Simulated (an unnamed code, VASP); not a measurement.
OsCl: VASP beside the unnamed code

```
CELL_PARAMETERS angstrom
3.42742 0.00000 0.00000
0.00000 3.42742 0.00000
0.00000 0.00000 3.42742
ATOMIC_POSITIONS crystal
Os 0.00000 0.00000 0.00000
Cl 0.50000 0.50000 0.50000
```

Alike in both runs: task single point; functional PBE; k mesh 6 × 6 × 6; occupations gaussian, width 0.1 eV; collinear spin.

|  | VASP | unnamed code |
| --- | --- | --- |
| version | VASP 6.6.1 | unnamed code |
| potentials or method | VASP PAW PBE potentials, release 64 (Os, Cl) | scalar-relativistic, plane waves, PAW |
| plane-wave cutoff (eV) | 520 | 420 |
| valence electrons in the cell | 15 | 23 |

|  | VASP | unnamed code | unnamed code less VASP |
| --- | --- | --- | --- |
| gap on the k mesh at the Fermi level (eV) | none | none | - |
| pressure (GPa) | -19.9 | -10.8 | +9.12 |
| net moment per atom (μB) | 0.48 | 1.47 | +0.996 |
| size of the moment on the site where the two differ most (μB) | 0.90 | 2.51 | +1.601 |

The net moments are unlike, so the other rows may belong to different states. Site moments also hang on the region over which each program counts them. A gap of «none» marks a metal or a gap that the smearing closes. VASP's potentials hold 15 valence electrons a cell and the unnamed code's 23, so a difference there can come from the potentials and not from the codes. The unnamed code's warnings: spin hold released.

Neither program's run includes spin-orbit coupling.

Run times:

- unnamed code: 6.2 s of wall time on 1 thread of an Arm Neoverse V1, started by `dft run input.yaml --threads 1 --pin off --max-ram 2560MiB --backend cpu --events-out ev --progress --plain --runs-dir out`.

Each time is that of a single run on a host shared with other jobs, which can slow it. A run may also have computed things that aren't shown. The unnamed code was a development build. These times show the scale of the cost.
